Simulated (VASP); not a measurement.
# TePb (P6_3mc) in VASP: further runs, part 2 of 2

VASP 6.6.1. Earlier steps stand in the parts before.

## 4. Single point, r2SCAN (40.46 Å³/atom)

This run uses another cell than the first one, of 40.46 Å³/atom.

The input, POSCAR:

```
TePb
1.0
    5.3861634820      0.0000000000      0.0000000000
   -2.6930817410      4.6645544044      0.0000000000
    0.0000000000      0.0000000000      6.4411278297
Pb Te
2 2
Direct
    0.3333333333      0.6666666667     -0.0620409686
    0.6666666667      0.3333333333      0.4379590314
    0.3333333333      0.6666666667      0.4370409686
    0.6666666667      0.3333333333      0.9370409686
```

The input, INCAR.step1:

```
PREC     = Accurate       # precision mode
ENCUT    = 520            # plane-wave cutoff, eV
ISMEAR   = 0              # smearing method
SIGMA    = 0.01           # smearing width, eV
LREAL    = F              # projectors in reciprocal space
LASPH    = T              # aspherical terms in the spheres
NELM     = 60             # most SCF steps
NBANDS   = 28             # bands
GGA      = PE             # functional
ALGO     = Normal         # electronic algorithm
EDIFF    = 1E-4           # SCF threshold, eV
LWAVE    = T              # write WAVECAR
LCHARG   = F              # write CHGCAR
```

The input, INCAR.step2:

```
PREC     = Accurate       # precision mode
ENCUT    = 520            # plane-wave cutoff, eV
EDIFF    = 1E-6           # SCF threshold, eV
ISMEAR   = 0              # smearing method
SIGMA    = 0.01           # smearing width, eV
LREAL    = F              # projectors in reciprocal space
LASPH    = T              # aspherical terms in the spheres
NELM     = 60             # most SCF steps
ALGO     = Normal         # electronic algorithm
ISIF     = 2              # what is computed and relaxed
LWAVE    = F              # write WAVECAR
LCHARG   = F              # write CHGCAR
METAGGA  = R2SCAN         # meta-GGA
LMIXTAU  = T            
NBANDS   = 28             # bands
ISTART   = 1
```

The input, KPOINTS:

```
regular mesh
0
Gamma
  6 6 4
```

Potentials or basis: VASP PAW PBE potentials, release 64 (Pb_d, Te).

Command:

```sh
cat potpaw_PBE.64/Pb_d/POTCAR potpaw_PBE.64/Te/POTCAR > POTCAR
cp INCAR.step1 INCAR
mpirun -np 1 vasp_std > vasp.out
cp INCAR.step2 INCAR
mpirun -np 1 vasp_std > vasp.out
```

OUTCAR:

```text
PREC = Accurate
   ENCUT = 520
   EDIFF = 1E-6
   ISMEAR = 0
   LREAL = F
   LASPH = T
   NELM = 60
   ISIF = 2
   METAGGA = R2SCAN
   ISTART = 1

 ion  position               nearest neighbor table
   1  0.333  0.667  0.938-   4 3.11   4 3.11   4 3.11   3 3.21   3 3.23
   2  0.667  0.333  0.438-   3 3.11   3 3.11   3 3.11   4 3.21   4 3.23
   3  0.333  0.667  0.437-   2 3.11   2 3.11   2 3.11   1 3.21   1 3.23
   4  0.667  0.333  0.937-   1 3.11   1 3.11   1 3.11   2 3.21   2 3.23

  LATTYP: Found a hexagonal cell.
 ALAT       =     5.3861634820
 C/A-ratio  =     1.1958656382

  Lattice vectors:

 A1 = (   5.3861634820,   0.0000000000,   0.0000000000)
 A2 = (  -2.6930817410,   4.6645544044,   0.0000000000)
 A3 = (   0.0000000000,   0.0000000000,   6.4411278297)

Analysis of symmetry for initial positions (statically):
=====================================================================
 Subroutine PRICEL returns:
 Original cell was already a primitive cell.

 Routine SETGRP: Setting up the symmetry group for a
 hexagonal supercell.

 Subroutine GETGRP returns: Found 12 space group operations
 (whereof  6 operations were pure point group operations)
 out of a pool of 24 trial point group operations.

The static configuration has the point symmetry C_3v.
 The point group associated with its full space group is C_6v.

Analysis of symmetry for dynamics (positions and initial velocities):
=====================================================================
 Subroutine PRICEL returns:
 Original cell was already a primitive cell.

 Routine SETGRP: Setting up the symmetry group for a
 hexagonal supercell.

[... 116 lines left out ...]
   NELECT =      40.0000    total number of electrons
   NUPDOWN=      -1.0000    fix difference up-down
   EMIN   =  10.00;   EMAX   =-10.00  energy-range for DOS
   EFERMI =   0.00;   METHOD = LEGACY
   ISMEAR =     0;   SIGMA  =   0.01  broadening in eV -4-tet -1-fermi 0-gaus
   EFERMI_NEDOS =   21; number of points for ismear=-14 and -15
   IALGO  =     38    algorithm
   IMIX   =      4    mixing-type and parameters
     AMIX     =   0.40;   BMIX     =  1.00
     AMIX_MAG =   1.60;   BMIX_MAG =  1.00
  volume/ion in A,a.u.               =      40.46       273.02
  Fermi-wavevector in a.u.,A,eV,Ry     =   1.027411  1.941526 14.361953  1.055574
  Thomas-Fermi vector in A             =   2.161355
   LORBIT       =      0    0 simple, 1 ext, 2 COOP (PROOUT), +10 PAW based schemes
   METAGGA = R2SCAN    functional components
   LHFCALC =     F    Hartree Fock is set to
   AEXX    =    0.0000 exact exchange contribution
   IVDW    =     0    specifies the selected vdW correction
   LEPSILON=     F    determine dielectric tensor
   LRPA    =     F    only Hartree local field effects (RPA)
 non-spin polarized calculation
 Gauss-broadening in eV      SIGMA  =   0.01
  energy-cutoff  :      520.00
  volume of cell :      161.83
 maximum number of plane-waves:      4392
   NGX = 21   NGY = 21   NGZ = 23

 number of electron      40.0000010 magnetization

 Free energy of the ion-electron system (eV)
  ---------------------------------------------------
  ext. energy  EPLUGINS =         0.00000000
  ---------------------------------------------------
  free energy    TOTEN  =      -164.84104521 eV

  energy without entropy =     -164.84104521  energy(sigma->0) =     -164.84104521

 E-fermi :   4.1454     XC(G=0):  -8.7242

 val. band max:        4.0563872986   @ k =   0.3333   0.3333   0.5000
 cond. band min:       5.2867446527   @ k =   0.1667   0.0000   0.0000
 fundamental gap:      1.2303573541
 Fermi energy:         4.1453651058

 k-point     1 :       0.0000    0.0000    0.0000
  band No.  band energies     occupation
      1     -13.5386      2.00000
      2     -13.4843      2.00000
      3     -13.4843      2.00000
      4     -13.4834      2.00000
      5     -13.4834      2.00000
      6     -13.4697      2.00000
[... 640 lines left out ...]
     27       9.8893      0.00000
     28       9.8893      0.00000

------------------------ aborting loop because EDIFF is reached ----------------------------------------

  FORCE on cell =-STRESS in cart. coord.  units (eV):
  Direction    XX          YY          ZZ          XY          YZ          ZX
  --------------------------------------------------------------------------------------
  -------------------------------------------------------------------------------------
  Total        2.2150421      2.2150421      2.3849118     -0.0000000      0.0000000     -0.0000000
  in kB       21.9301175     21.9301175     23.6119197     -0.0000000      0.0000000     -0.0000000
  external PRESSURE =      22.4907182 kB  Pullay stress =       0.0000000 kB

 VOLUME and BASIS-vectors are now :
 -----------------------------------------------------------------------------
  energy-cutoff  :      520.00
  volume of cell :      161.83
      direct lattice vectors                 reciprocal lattice vectors
     5.386163482  0.000000000  0.000000000     0.185660907  0.107191375  0.000000000
    -2.693081741  4.664554404  0.000000000     0.000000000  0.214382750  0.000000000
     0.000000000  0.000000000  6.441127830     0.000000000  0.000000000  0.155252314

 POSITION                                       TOTAL-FORCE (eV/Angst)
 -----------------------------------------------------------------------------------
     -0.00000      3.10970      6.04151         0.000000     -0.000000     -0.004388
      2.69308      1.55485      2.82095        -0.000000      0.000000     -0.004388
     -0.00000      3.10970      2.81504        -0.000000     -0.000000      0.004388
      2.69308      1.55485      6.03560         0.000000      0.000000      0.004388
 -----------------------------------------------------------------------------------
    total drift:                               -0.000000      0.000000     -0.000095

  FREE ENERGIE OF THE ION-ELECTRON SYSTEM (eV)
  ---------------------------------------------------
  free  energy   TOTEN  =      -164.8410452139 eV

  energy  without entropy=     -164.8410452139  energy(sigma->0) =     -164.84104521
```

Wall time 2.7 min (1 thread of Intel Xeon Platinum 8488C (Sapphire Rapids), shared host); peak memory 0.34 GiB.

What came out:

* Free energy: -164.8410 eV
* Pressure: 2.2 GPa
* Largest force: 0.004 eV/Å
* Band gap on the k mesh: 1.23 eV (least direct gap 1.28 eV)

Forces on the atoms (eV/Å):
```
Pb   0.000  0.000 -0.004
Pb   0.000  0.000 -0.004
Te   0.000  0.000  0.004
Te   0.000  0.000  0.004
```

Levels at points of the mesh, in eV from the valence-band top:
```tsv
k point	band 18	band 19	band 20	band 21	band 22	band 23
(0.00, 0.00, 0.00)	-1.73	-1.71	-1.71	1.30	1.30	3.06
(0.50, 0.00, 0.00)	-2.26	-2.18	-0.52	2.62	3.72	3.84
(0.00, 0.00, 0.50)	-2.47	-1.40	-1.40	1.83	1.83	1.83
(0.50, 0.00, 0.50)	-1.69	-0.72	-0.72	1.41	1.41	3.01
```

Caveat: the structure was generated, so it needn't be the stable form of TePb; the PAW data sets were made with another functional, which shifts forces and pressure a little; spin-orbit coupling is left out, which moves the levels of the heavy elements.

## 5. Single point, r2SCAN (41.75 Å³/atom)

This run uses another cell than the first one, of 41.75 Å³/atom.

The input, POSCAR:

```
TePb
1.0
    5.4428641065      0.0000000000      0.0000000000
   -2.7214320532      4.7136585856      0.0000000000
    0.0000000000      0.0000000000      6.5089341581
Pb Te
2 2
Direct
    0.3333333333      0.6666666667     -0.0620409686
    0.6666666667      0.3333333333      0.4379590314
    0.3333333333      0.6666666667      0.4370409686
    0.6666666667      0.3333333333      0.9370409686
```

The input, INCAR.step1:

```
SYSTEM = TePb
PREC = Accurate ; ENCUT = 520
ISMEAR = 0 ; SIGMA = 0.01
LREAL = .FALSE. ; LASPH = .TRUE.
NELM = 60 ; NBANDS = 28
GGA = PE ; ALGO = Normal
EDIFF = 1E-4 ; LWAVE = .TRUE.
LCHARG = .FALSE.
```

The input, INCAR.step2:

```
SYSTEM = TePb
PREC = Accurate ; ENCUT = 520
EDIFF = 1E-6 ; ISMEAR = 0
SIGMA = 0.01 ; LREAL = .FALSE.
LASPH = .TRUE. ; NELM = 60
ALGO = Normal ; ISIF = 2
LWAVE = .FALSE. ; LCHARG = .FALSE.
METAGGA = R2SCAN ; LMIXTAU = .TRUE.
NBANDS = 28 ; ISTART = 1
```

The input, KPOINTS:

```
regular mesh
0
G
  6 6 4
  0 0 0
```

Command:

```sh
cat potpaw_PBE.64/Pb_d/POTCAR potpaw_PBE.64/Te/POTCAR > POTCAR
cp INCAR.step1 INCAR
mpirun -np 1 vasp_std > vasp.out
cp INCAR.step2 INCAR
mpirun -np 1 vasp_std > vasp.out
```

Run time: 2.7 min. Hardware: 1 thread of Intel Xeon Platinum 8488C (Sapphire Rapids), shared host; peak memory 0.33 GiB.

The run converged. Its results:

```yaml
Free_energy: -164.8945 eV
Pressure: 1.0 GPa
Band_gap_on_the_k_mesh: 1.33 eV (least direct gap 1.34 eV)
```

Forces in eV/Å, atoms in the order of the input:
```
Pb   0.000  0.000 -0.002
Pb   0.000  0.000 -0.002
Te   0.000  0.000  0.002
Te   0.000  0.000  0.002
```

Levels at points of the mesh, in eV from the valence-band top:
| k point | band 18 | band 19 | band 20 | band 21 | band 22 | band 23 |
| --- | --- | --- | --- | --- | --- | --- |
| (0.00, 0.00, 0.00) | -1.60 | -1.59 | -1.59 | 1.40 | 1.40 | 3.08 |
| (0.50, 0.00, 0.00) | -2.12 | -2.03 | -0.47 | 2.61 | 3.72 | 3.78 |
| (0.00, 0.00, 0.50) | -2.31 | -1.30 | -1.30 | 1.91 | 1.91 | 1.91 |
| (0.50, 0.00, 0.50) | -1.57 | -0.67 | -0.67 | 1.46 | 1.46 | 2.98 |

Caveat: the structure was generated, so it needn't be the stable form of TePb; the PAW data sets were made with another functional, which shifts forces and pressure a little; spin-orbit coupling is left out, which moves the levels of the heavy elements.

## 6. Single point, r2SCAN

This run uses another cell than the first one, of 43.04 Å³/atom.

The input, POSCAR:

```
TePb
1.0
    5.4984073724      0.0000000000      0.0000000000
   -2.7492036862      4.7617604648      0.0000000000
    0.0000000000      0.0000000000      6.5753564412
Pb Te
2 2
Direct
    0.3333333333      0.6666666667     -0.0620409686
    0.6666666667      0.3333333333      0.4379590314
    0.3333333333      0.6666666667      0.4370409686
    0.6666666667      0.3333333333      0.9370409686
```

Changes to INCAR.step1 since step 5:

```diff
@@ -4,3 +4,3 @@
 LREAL = .FALSE. ; LASPH = .TRUE.
-NELM = 60 ; NBANDS = 28
+NELM = 100 ; NBANDS = 28
 GGA = PE ; ALGO = Normal
```

The input, INCAR.step2:

```
SYSTEM = TePb
PREC = Accurate ; ENCUT = 520
EDIFF = 1E-6 ; ISMEAR = 0
SIGMA = 0.01 ; LREAL = .FALSE.
LASPH = .TRUE. ; NELM = 100
ALGO = Normal ; ISIF = 2
LWAVE = .FALSE. ; LCHARG = .TRUE.
METAGGA = R2SCAN ; LMIXTAU = .TRUE.
LELF = .TRUE. ; LVHAR = .TRUE.
NBANDS = 28 ; ISTART = 1
```

KPOINTS is that of step 5.

Potentials or basis: VASP PAW PBE potentials, release 64 (Pb_d, Te).

Command:

```sh
cat potpaw_PBE.64/Pb_d/POTCAR potpaw_PBE.64/Te/POTCAR > POTCAR
cp INCAR.step1 INCAR
mpirun -np 1 vasp_std > vasp.out
cp INCAR.step2 INCAR
mpirun -np 1 vasp_std > vasp.out
```

It took 3.7 min on 1 thread of Intel Xeon Platinum 8488C (Sapphire Rapids), shared host; peak memory 0.36 GiB.

Results (log left out):

```yaml
Free_energy: -164.9115 eV
Pressure: 0.0 GPa
Band_gap_on_the_k_mesh: 1.38 eV
```

Levels at points of the mesh, in eV from the valence-band top:
```csv
k point,band 17,band 18,band 19,band 20,band 21,band 22,band 23,band 24
"(0.00, 0.00, 0.00)",-2.78,-1.49,-1.48,-1.48,1.49,1.49,3.10,3.10
"(0.50, 0.00, 0.00)",-2.57,-2.00,-1.90,-0.43,2.59,3.70,3.71,4.30
"(0.00, 0.00, 0.50)",-2.17,-2.17,-1.22,-1.22,1.99,1.99,1.99,1.99
"(0.50, 0.00, 0.50)",-1.46,-1.46,-0.63,-0.63,1.50,1.50,2.95,2.95
```

Caveat: the structure was generated, so it needn't be the stable form of TePb; the PAW data sets were made with another functional, which shifts forces and pressure a little; spin-orbit coupling is left out, which moves the levels of the heavy elements. A k mesh can miss the band edges.

## 7. Overview

| level | cell | gap on the mesh (eV) | pressure (GPa) |
| --- | --- | --- | --- |
| PBE | a = 5.585, b = 5.585, c = 6.686 Å, angles 90.0, 90.0, 120.0°, 4 atoms | 1.17 | -0.8 |
| PBE | a = 5.638, b = 5.638, c = 6.750 Å, angles 90.0, 90.0, 120.0°, 4 atoms | 1.19 | -1.5 |
| r2SCAN | a = 5.386, b = 5.386, c = 6.441 Å, angles 90.0, 90.0, 120.0°, 4 atoms | 1.23 | 2.2 |
| r2SCAN | a = 5.443, b = 5.443, c = 6.509 Å, angles 90.0, 90.0, 120.0°, 4 atoms | 1.33 | 1.0 |
| r2SCAN | a = 5.498, b = 5.498, c = 6.575 Å, angles 90.0, 90.0, 120.0°, 4 atoms | 1.38 | 0.0 |

Alike in all rows: task single point; potentials or basis VASP PAW PBE potentials, release 64 (Pb_d, Te); no spin polarisation; k mesh 6 × 6 × 4; cutoff (eV) 520; smearing gaussian 0.01 eV.

Caveats: the structure was generated, so it needn't be the stable form of TePb; spin-orbit coupling is left out, which moves the levels of the heavy elements; the PAW data sets were made with another functional, which shifts forces and pressure a little (at least some runs).

Absolute energies hang on the potentials; compare differences alone.
